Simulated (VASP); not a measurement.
# W4S in VASP: relaxation of the atoms with PBE

Aim: the relaxation of the atoms of W4S with PBE.

All numbers are computed with VASP 6.6.1; they aren't measurements. Logs are shortened: lines on timing, memory, paths and dates and some standing lists are left out, and cuts for length are marked.

## Step 1: The cell of the first run

The cell holds a slab with vacuum, 5 atoms: a = 3.184 Å, b = 3.184 Å, c = 20.143 Å, α = 90.00°, β = 90.00°, γ = 90.00°.

## Step 2: Relaxation of the atoms, PBE

INCAR reads:

```
SYSTEM = W4S
PREC = Accurate
ENCUT = 520
EDIFF = 1E-6
ISMEAR = 0
SIGMA = 0.1
LREAL = .FALSE.
LASPH = .TRUE.
NELM = 100
ALGO = Normal
ISIF = 2
LWAVE = .FALSE.
LCHARG = .FALSE.
LDIPOL = .TRUE.
IDIPOL = 3
DIPOL = 0.5 0.5 0.365
GGA = PE
IBRION = 2
NSW = 36
EDIFFG = -0.025
```

KPOINTS reads:

```
regular mesh
0
G
  8 8 1
  0 0 0
```

POSCAR reads:

```
W4S
1.0
    3.1836991688      0.0000000000      0.0000000000
    0.0000000000      3.1836991688      0.0000000000
    0.0000000000      0.0000000000     20.1425775749
W S
4 1
Selective dynamics
Direct
    0.5000000000      0.5000000000      0.1985843165  F F F
    0.0000000000      0.0000000000      0.2776134069  F F F
    0.5000000000      0.5000000000      0.3599451800  F F F
    0.0000000000      0.0000000000      0.4290700901  F F F
    0.0000000000      0.0000000000      0.5621215821  F F T
```

Potentials or basis: VASP PAW PBE potentials, release 64 (W_sv, S).

Launch:

```sh
$ cat potpaw_PBE.64/W_sv/POTCAR potpaw_PBE.64/S/POTCAR > POTCAR
$ mpirun -np 1 vasp_std > vasp.out
```

OUTCAR:

```text
SYSTEM = W4S
   PREC = Accurate
   ENCUT = 520
   EDIFF = 1E-6
   ISMEAR = 0
   LREAL = .FALSE.
   LASPH = .TRUE.
   NELM = 100
   ISIF = 2
   GGA = PE
   IBRION = 2
   NSW = 36
   EDIFFG = -0.025

 ion  position               nearest neighbor table
   1  0.500  0.500  0.199-   2 2.76   2 2.76   2 2.76   2 2.76   3 3.25
   2  0.000  0.000  0.278-   1 2.76   1 2.76   1 2.76   1 2.76   3 2.80   3 2.80   3 2.80   3 2.80
                             4 3.05
   3  0.500  0.500  0.360-   4 2.65   4 2.65   4 2.65   4 2.65   2 2.80   2 2.80   2 2.80   2 2.80
                             1 3.25
   4  0.000  0.000  0.429-   3 2.65   3 2.65   3 2.65   3 2.65   5 2.68   2 3.05
   5  0.000  0.000  0.562-   4 2.68

  LATTYP: Found a simple tetragonal cell.
 ALAT       =     3.1836991688
 C/A-ratio  =     6.3267841925

  Lattice vectors:

 A1 = (   3.1836991688,   0.0000000000,   0.0000000000)
 A2 = (   0.0000000000,   3.1836991688,   0.0000000000)
 A3 = (   0.0000000000,   0.0000000000,  20.1425775749)

Analysis of symmetry for initial positions (statically):
=====================================================================
 Subroutine PRICEL returns:
 Original cell was already a primitive cell.

 Routine SETGRP: Setting up the symmetry group for a
 simple tetragonal supercell.

 Subroutine GETGRP returns: Found  8 space group operations
 (whereof  8 operations were pure point group operations)
 out of a pool of 16 trial point group operations.

The static configuration has the point symmetry C_4v.

Analysis of symmetry for dynamics (positions and initial velocities):
=====================================================================
 Subroutine PRICEL returns:
 Original cell was already a primitive cell.

 Routine SETGRP: Setting up the symmetry group for a
 simple tetragonal supercell.

 Subroutine GETGRP returns: Found  8 space group operations
 (whereof  8 operations were pure point group operations)
 out of a pool of 16 trial point group operations.

The dynamic configuration has the point symmetry C_4v.

Analysis of constrained symmetry for selective dynamics:
=====================================================================
 Subroutine PRICEL returns:
 Original cell was already a primitive cell.
[... 128 lines left out ...]
   LORBIT       =      0    0 simple, 1 ext, 2 COOP (PROOUT), +10 PAW based schemes
   GGA     = PE    functional components
   LHFCALC =     F    Hartree Fock is set to
   AEXX    =    0.0000 exact exchange contribution
   IVDW    =     0    specifies the selected vdW correction
   LEPSILON=     F    determine dielectric tensor
   LRPA    =     F    only Hartree local field effects (RPA)
 conjugate gradient relaxation of ions
 non-spin polarized calculation
 Gauss-broadening in eV      SIGMA  =   0.10
  energy-cutoff  :      520.00
  volume of cell :      204.16
 maximum number of plane-waves:      5576
 NGX is ok and might be reduce to    24
   NGX = 11   NGY = 11   NGZ = 75

--------------------------------------- Ionic step        1  -------------------------------------------

 number of electron      61.9999993 magnetization

 Free energy of the ion-electron system (eV)
  ---------------------------------------------------
  ext. energy  EPLUGINS =         0.00000000
  ---------------------------------------------------
  free energy    TOTEN  =       -51.04593451 eV

  energy without entropy =      -51.00931934  energy(sigma->0) =      -51.02762692

------------------------ aborting loop because EDIFF is reached ----------------------------------------

  FORCE on cell =-STRESS in cart. coord.  units (eV):
  Direction    XX          YY          ZZ          XY          YZ          ZX
  --------------------------------------------------------------------------------------
  -------------------------------------------------------------------------------------
  Total       -6.2129893     -6.2129893     -8.3533750      0.0000000     -0.0000000      0.0000000
  in kB      -48.7564523    -48.7564523    -65.5531354      0.0000000     -0.0000000      0.0000000
  external PRESSURE =     -54.3553467 kB  Pullay stress =       0.0000000 kB
[... 59 lines left out ...]
  FREE ENERGIE OF THE ION-ELECTRON SYSTEM (eV)
  ---------------------------------------------------
  free  energy   TOTEN  =       -51.3855658960 eV

  energy  without entropy=      -51.3535632748  energy(sigma->0) =      -51.36956459

 dipolmoment           0.000000      0.000000     -0.017600 electrons x Angstroem

--------------------------------------- Ionic step        3  -------------------------------------------

 number of electron      61.9999992 magnetization

------------------------ aborting loop because EDIFF is reached ----------------------------------------
[... 73 lines left out ...]
--------------------------------------- Ionic step        5  -------------------------------------------

 number of electron      61.9999993 magnetization

 dipolmoment           0.000000      0.000000      0.082491 electrons x Angstroem

 Free energy of the ion-electron system (eV)
  ---------------------------------------------------
  ext. energy  EPLUGINS =         0.00000000
  ---------------------------------------------------
  free energy    TOTEN  =       -52.07740303 eV

  energy without entropy =      -52.04725727  energy(sigma->0) =      -52.06233015

 E-fermi :   1.0174     XC(G=0):  -6.2519

 val. band max:        1.0136996177   @ k =   0.5000   0.0000   0.0000
 cond. band min:       1.0302429460   @ k =   0.1250   0.1250   0.0000
 fundamental gap:      0.0165433283
 Fermi energy:         1.0173504287

 k-point     1 :       0.0000    0.0000    0.0000
  band No.  band energies     occupation
      1     -72.8366      2.00000
      2     -72.7828      2.00000
      3     -72.7178      2.00000
      4     -72.5786      2.00000
      5     -37.2785      2.00000
      6     -37.2444      2.00000
[... 589 lines left out ...]
     36       4.0891      0.00000
     37       4.0891      0.00000

------------------------ aborting loop because EDIFF is reached ----------------------------------------

 vacuum level on the upper side and lower side of the slab       (xc-potential included)         0.709        -0.724

  FORCE on cell =-STRESS in cart. coord.  units (eV):
  Direction    XX          YY          ZZ          XY          YZ          ZX
  --------------------------------------------------------------------------------------
  -------------------------------------------------------------------------------------
  Total       -3.0766570     -3.0766570     -0.0403901      0.0000000      0.0000000      0.0000000
  in kB      -24.1440749    -24.1440749     -0.3169611      0.0000000      0.0000000      0.0000000
  external PRESSURE =     -16.2017036 kB  Pullay stress =       0.0000000 kB
[... 20 lines left out ...]
  FREE ENERGIE OF THE ION-ELECTRON SYSTEM (eV)
  ---------------------------------------------------
  free  energy   TOTEN  =       -52.0774030328 eV

  energy  without entropy=      -52.0472572651  energy(sigma->0) =      -52.06233015

 reached required accuracy - stopping structural energy minimisation

 vacuum level on the upper side and lower side of the slab         6.725         5.253
```

OSZICAR:

```text
N       E                     dE             d eps       ncg     rms          rms(c)
DAV:   1     0.726135670807E+03    0.72614E+03   -0.37954E+04  1342   0.160E+03
DAV:   2    -0.211753877592E+02   -0.74731E+03   -0.73508E+03  1302   0.479E+02
DAV:   3    -0.534720323524E+02   -0.32297E+02   -0.31083E+02  1362   0.989E+01
[... 98 lines left out ...]
DAV:   6    -0.520774204493E+02    0.66387E-03   -0.21314E-03  1586   0.256E-01    0.274E-02
DAV:   7    -0.520774096446E+02    0.10805E-04   -0.28460E-04  1444   0.156E-01    0.187E-02
DAV:   8    -0.520774035335E+02    0.61111E-05   -0.30694E-05  1276   0.463E-02    0.102E-02
DAV:   9    -0.520774026520E+02    0.88143E-06   -0.14545E-05  1120   0.234E-02    0.652E-03
DAV:  10    -0.520774030328E+02   -0.38073E-06   -0.27890E-06   950   0.130E-02
   5 F= -.52077403E+02 E0= -.52062330E+02  d E =-.103147E+01
```

Run time: 12 min. Hardware: 1 thread of Intel Xeon Platinum 8259CL at 2.50GHz (Skylake/Cascade Lake), shared host; peak memory 0.34 GiB.

Results:

| Item | Value |
| --- | --- |
| Free energy | -52.0774 eV |
| Energy gained by relaxing | 206.3 meV/atom |
| Ionic steps | 5 |
| Band gap on the k mesh | zero (bands 31 and 32 overlap by 2.05 eV) |

Step by step:
| step | energy change (eV) | largest force on free atoms (eV/Å) | pressure (GPa) |
| --- | --- | --- | --- |
| 1 | 0.0000 | 2.6367 | -5.44 |
| 2 | -0.3396 | 2.6667 | -4.93 |
| 3 | -1.0295 | 0.2803 | -1.39 |
| 4 | -1.0270 | 0.3948 | -1.93 |
| 5 | -1.0315 | 0.0157 | -1.62 |

Final structure:
```
W S
1.0
     3.18370    0.00000    0.00000
     0.00000    3.18370    0.00000
     0.00000    0.00000   20.14258
W S
4 1
Cartesian
  1.5918 1.5918 4.0000
  0.0000 0.0000 5.5918
  1.5918 1.5918 7.2502
  0.0000 0.0000 8.6426
  0.0000 0.0000 10.8288
```

Caveat: spin-orbit coupling is left out, which moves the levels of the heavy elements.
